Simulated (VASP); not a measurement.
# SnO2 (R-3m) in VASP: notebook

Runs on SnO2. Level: PBE+D3(BJ). Tasks: single point.

Program: VASP 6.6.1. These are calculated values, not measurements. Logs are shortened: lines on timing, memory, paths and dates and some standing lists are left out, and cuts for length are marked.

**1. The cell of the first run**

Symmetry: R-3m, No. 166, trigonal system. The conventional cell has a = 2.975 Å, b = 2.975 Å, c = 13.250 Å, α = 90.00°, β = 90.00°, γ = 120.00°. Within 2.6 Å of Sn (site symmetry -3m) lie 6 O at 1.96 Å. Within 2.6 Å of O (site symmetry 3m) lie 3 Sn at 1.96 Å and 3 O at 2.54 Å.

**2. Single point, PBE+D3(BJ) (strain -0.080 along x and y, -0.080 along z)**

INCAR

```
ALGO = Normal
EDIFF = 1E-6
ENCUT = 520
GGA = PE
ISIF = 2
ISMEAR = 0
IVDW = 12
LASPH = T
LCHARG = T
LELF = T
LREAL = F
LVHAR = T
LWAVE = F
NBANDS = 20
NELM = 80
PREC = Accurate
SIGMA = 0.05
```

KPOINTS

```
k-points
0
Gamma
  12 12 12
```

POSCAR

```
SnO2
1.0
    1.4877256292      0.8589387925      4.4165451773
   -1.4877256292      0.8589387925      4.4165451773
    0.0000000000     -1.7178775850      4.4165451773
Sn O
1 2
Direct
    0.5000000000      0.5000000000      0.5000000000
    0.2371700000      0.2371700000      0.2371700000
    0.7628300000      0.7628300000      0.7628300000
```

Potentials or basis: VASP PAW PBE potentials, release 64 (Sn_d, O).

The run is started by

```
> cat potpaw_PBE.64/Sn_d/POTCAR potpaw_PBE.64/O/POTCAR > POTCAR
> mpirun -np 1 vasp_std > vasp.out
```

OUTCAR:

```text
EDIFF = 1E-6
   ENCUT = 520
   GGA = PE
   ISIF = 2
   ISMEAR = 0
   IVDW = 12
   LASPH = T
   LREAL = F
   NELM = 80
   PREC = Accurate
 IVDW          = 12

 ion  position               nearest neighbor table
   1  0.500  0.500  0.500-   2 1.96   2 1.96   3 1.96   3 1.96   2 1.96   3 1.96
   2  0.237  0.237  0.237-   1 1.96   1 1.96   1 1.96
   3  0.763  0.763  0.763-   1 1.96   1 1.96   1 1.96

  LATTYP: Found a trigonal (rhomboedric) cell.
 ALAT       =     4.7388790552
 COS(alpha) =     0.8028828391

  Lattice vectors:

 A1 = (   1.4877256292,   0.8589387925,   4.4165451773)
 A2 = (  -1.4877256292,   0.8589387925,   4.4165451773)
 A3 = (   0.0000000000,  -1.7178775850,   4.4165451773)

Analysis of symmetry for initial positions (statically):
=====================================================================
 Subroutine PRICEL returns:
 Original cell was already a primitive cell.

 Routine SETGRP: Setting up the symmetry group for a
 trigonal (rhombohedral) supercell.

 Subroutine GETGRP returns: Found 12 space group operations
 (whereof 12 operations were pure point group operations)
 out of a pool of 12 trial point group operations.

The static configuration has the point symmetry D_3d.

Analysis of symmetry for dynamics (positions and initial velocities):
=====================================================================
 Subroutine PRICEL returns:
 Original cell was already a primitive cell.

 Routine SETGRP: Setting up the symmetry group for a
 trigonal (rhombohedral) supercell.

 Subroutine GETGRP returns: Found 12 space group operations
 (whereof 12 operations were pure point group operations)
 out of a pool of 12 trial point group operations.

The dynamic configuration has the point symmetry D_3d.

 Subroutine INISYM returns: Found 12 space group operations
 (whereof 12 operations are pure point group operations),
 and found     1 'primitive' translations

----------------------------------------------------------------------------------------

                                     Primitive cell

  volume of cell :      33.8625

  direct lattice vectors                    reciprocal lattice vectors
     1.487725629  0.858938793  4.416545177     0.336083475  0.194037885  0.075473774
    -1.487725629  0.858938793  4.416545177    -0.336083475  0.194037885  0.075473774
     0.000000000 -1.717877585  4.416545177     0.000000000 -0.388075770  0.075473774

  length of vectors
     4.738879055  4.738879055  4.738879055     0.395346802  0.395346802  0.395346802

  position of ions in fractional coordinates (direct lattice)
[... 74 lines left out ...]
   ICHARG =      2    charge: 1-file 2-atom 10-const
   ISPIN  =      1    spin polarized calculation?
   LNONCOLLINEAR =      F non collinear calculations
   LSORBIT =      F    spin-orbit coupling
   LASPH  =      T    aspherical Exc in radial PAW
   ENCUT  =  520.0 eV  38.22 Ry    6.18 a.u.   8.81  8.81  8.81*2*pi/ulx,y,z
   NELM   =     80;   NELMIN=  2; NELMDL= -5     # of ELM steps
   EDIFF  = 0.1E-05   stopping-criterion for ELM
   LREAL  =      F    real-space projection
[... 7 lines left out ...]
   TEBEG  =    0.0;   TEEND  =   0.0 temperature during run
   PSTRESS=    0.0 pullay stress
   NELECT =      26.0000    total number of electrons
   NUPDOWN=      -1.0000    fix difference up-down
   EMIN   =  10.00;   EMAX   =-10.00  energy-range for DOS
   EFERMI =   0.00;   METHOD = LEGACY
   ISMEAR =     0;   SIGMA  =   0.05  broadening in eV -4-tet -1-fermi 0-gaus
   EFERMI_NEDOS =   21; number of points for ismear=-14 and -15
   IALGO  =     38    algorithm
   IMIX   =      4    mixing-type and parameters
     AMIX     =   0.40;   BMIX     =  1.00
     AMIX_MAG =   1.60;   BMIX_MAG =  1.00
  volume/ion in A,a.u.               =      11.29        76.17
  Fermi-wavevector in a.u.,A,eV,Ry     =   1.499085  2.832860 30.575775  2.247256
  Thomas-Fermi vector in A             =   2.610761
   LORBIT       =      0    0 simple, 1 ext, 2 COOP (PROOUT), +10 PAW based schemes
   GGA     = PE    functional components
   LHFCALC =     F    Hartree Fock is set to
   AEXX    =    0.0000 exact exchange contribution
   IVDW    =    12    specifies the selected vdW correction
   LEPSILON=     F    determine dielectric tensor
   LRPA    =     F    only Hartree local field effects (RPA)
 non-spin polarized calculation
 Gauss-broadening in eV      SIGMA  =   0.05
  energy-cutoff  :      520.00
  volume of cell :       33.86
 maximum number of plane-waves:       937
   NGX = 17   NGY = 17   NGZ = 17

 number of electron      25.9999995 magnetization

 Free energy of the ion-electron system (eV)
  ---------------------------------------------------
  ext. energy  EPLUGINS =         0.00000000
  ---------------------------------------------------
  free energy    TOTEN  =       -16.67211247 eV

  energy without entropy =      -16.67211247  energy(sigma->0) =      -16.67211247

 E-fermi :   6.3698     XC(G=0): -11.2764

 val. band max:        6.0941931423   @ k =   0.5000   0.5000  -0.0000
 cond. band min:       9.9859466422   @ k =   0.0000   0.0000   0.0000
 fundamental gap:      3.8917534999
 Fermi energy:         6.3698215851

 k-point     1 :       0.0000    0.0000    0.0000
  band No.  band energies     occupation
      1     -14.8453      2.00000
      2     -13.5551      2.00000
      3     -13.5551      2.00000
      4     -12.9999      2.00000
      5     -12.9999      2.00000
      6     -12.5246      2.00000
[... 541 lines left out ...]
     19      20.9530      0.00000
     20      22.7502      0.00000

 [... further k-points ...]

------------------------ aborting loop because EDIFF is reached ----------------------------------------

 Edisp (eV)   -0.69432

 E8    (eV) :    -0.2759

  FORCE on cell =-STRESS in cart. coord.  units (eV):
  Direction    XX          YY          ZZ          XY          YZ          ZX
  --------------------------------------------------------------------------------------
  -------------------------------------------------------------------------------------
  Total      15.48319    15.48319     7.19877     0.00000     0.00000     0.00000
  in kB     732.57511   732.57511   340.60410     0.00000     0.00000     0.00000
  external pressure =      601.92 kB  Pullay stress =        0.00 kB

 VOLUME and BASIS-vectors are now :
 -----------------------------------------------------------------------------
  energy-cutoff  :      520.00
  volume of cell :       33.86
      direct lattice vectors                 reciprocal lattice vectors
     1.487725629  0.858938793  4.416545177     0.336083475  0.194037885  0.075473774
    -1.487725629  0.858938793  4.416545177    -0.336083475  0.194037885  0.075473774
     0.000000000 -1.717877585  4.416545177     0.000000000 -0.388075770  0.075473774

 POSITION                                       TOTAL-FORCE (eV/Angst)
 -----------------------------------------------------------------------------------
      0.00000      0.00000      6.62482         0.000000     -0.000000      0.000000
      0.00000      0.00000      3.14242         0.000000     -0.000000      3.911225
      0.00000      0.00000     10.10722         0.000000      0.000000     -3.911225
 -----------------------------------------------------------------------------------
    total drift:                                0.000000      0.000000      0.000000

  FREE ENERGIE OF THE ION-ELECTRON SYSTEM (eV)
  ---------------------------------------------------
  free  energy   TOTEN  =       -17.3664282202 eV

  energy  without entropy=      -17.3664282202  energy(sigma->0) =      -17.36642822
```

stdout:

```text
POSCAR found type information on POSCAR SnO
 POSCAR found :  2 types and       3 ions
 scaLAPACK will be used
 LDA part: xc-table for (Slater+PW92), standard interpolation
 POSCAR, INCAR and KPOINTS ok, starting setup
 FFT: planning ... GRIDC
 FFT: planning ... GRID_SOFT
 FFT: planning ... GRID
 WAVECAR not read
 entering main loop
```

It took 3.1 min on 1 thread of Intel Xeon Platinum 8259CL at 2.50GHz (Skylake/Cascade Lake), shared host; peak memory 0.29 GiB.

Results:

- Free energy: -17.3664 eV
- Pressure: 60.2 GPa
- Largest force: 3.911 eV/Å
- Band gap on the k mesh: 3.89 eV (least direct gap 4.38 eV)
- Dispersion energy per atom: -0.231 eV

Forces on the atoms (eV/Å):
```
Sn   0.000  0.000  0.000
O    0.000  0.000  3.911
O    0.000  0.000 -3.911
```

Caveat: the cell differs from its parent crystal (strain -0.080 along x and y, -0.080 along z); the stress differs along the axes, from 34 to 73 GPa; spin-orbit coupling is left out, which moves the levels of the heavy elements; forces of over 1 eV/Å act on the atoms, so gaps and moduli don't describe the material at rest. A k mesh can miss the band edges.

**3. Single point, PBE+D3(BJ) (strain -0.080 along x and y, -0.040 along z)**

INCAR

```
PREC = Accurate ; ENCUT = 520
EDIFF = 1E-6 ; ISMEAR = 0
SIGMA = 0.05 ; LREAL = F
LASPH = T ; NELM = 100
ALGO = Normal ; ISIF = 2
LWAVE = F ; LCHARG = T
GGA = PE ; IVDW = 12
LELF = T ; LVHAR = T
NBANDS = 20
```

KPOINTS

```
Automatic mesh
0
Gamma
  12 12 12
```

POSCAR

```
SnO2
1.0
    1.4877256292      0.8589387925      4.6085688806
   -1.4877256292      0.8589387925      4.6085688806
    0.0000000000     -1.7178775850      4.6085688806
Sn O
1 2
Direct
    0.5000000000      0.5000000000      0.5000000000
    0.2371700000      0.2371700000      0.2371700000
    0.7628300000      0.7628300000      0.7628300000
```

Potentials or basis: VASP PAW PBE potentials, release 64 (Sn_d, O).

The run is started by

```
> cat potpaw_PBE.64/Sn_d/POTCAR potpaw_PBE.64/O/POTCAR > POTCAR
> mpirun -np 1 vasp_std > vasp.out
```

Wall time 4.5 min (1 thread of Intel Xeon Platinum 8259CL at 2.50GHz (Skylake/Cascade Lake), shared host); peak memory 0.33 GiB.

The run converged. Its results:

| Property | Result |
| --- | --- |
| Free energy | -17.6428 eV |
| Pressure | 49.6 GPa |
| Largest force | 3.055 eV/Å |
| Band gap on the k mesh | 3.77 eV (least direct gap 4.24 eV) |
| Dispersion energy per atom | -0.220 eV |

Forces on the atoms (eV/Å):
```
Sn   0.000  0.000  0.000
O    0.000  0.000  3.055
O    0.000  0.000 -3.055
```

Stress tensor (GPa, compression positive):
```
61.58  0.00  0.00
 0.00 61.58  0.00
 0.00  0.00 25.57
```

Levels at points of the mesh, in eV from the valence-band top:
| k point | band 9 | band 10 | band 11 | band 12 | band 13 | band 14 | band 15 | band 16 | band 17 | band 18 |
| --- | --- | --- | --- | --- | --- | --- | --- | --- | --- | --- |
| (0.00, 0.00, 0.00) | -1.47 | -1.47 | -0.64 | -0.64 | -0.47 | 3.77 | 6.96 | 13.33 | 13.49 | 13.49 |
| (0.50, 0.00, 0.00) | -5.14 | -3.47 | -1.93 | -0.68 | -0.45 | 7.74 | 9.06 | 11.95 | 13.64 | 14.53 |
| (0.50, 0.50, 0.00) | -5.41 | -3.57 | -1.58 | -0.29 | 0.00 | 7.26 | 8.14 | 12.81 | 12.97 | 13.38 |
| (0.50, 0.50, 0.50) | -1.89 | -1.53 | -1.53 | -0.58 | -0.58 | 5.15 | 7.06 | 12.40 | 13.72 | 13.72 |

Caveat: the cell differs from its parent crystal (strain -0.080 along x and y, -0.040 along z); the stress differs along the axes, from 26 to 62 GPa; spin-orbit coupling is left out, which moves the levels of the heavy elements; forces of over 1 eV/Å act on the atoms, so gaps and moduli don't describe the material at rest. A k mesh can miss the band edges.
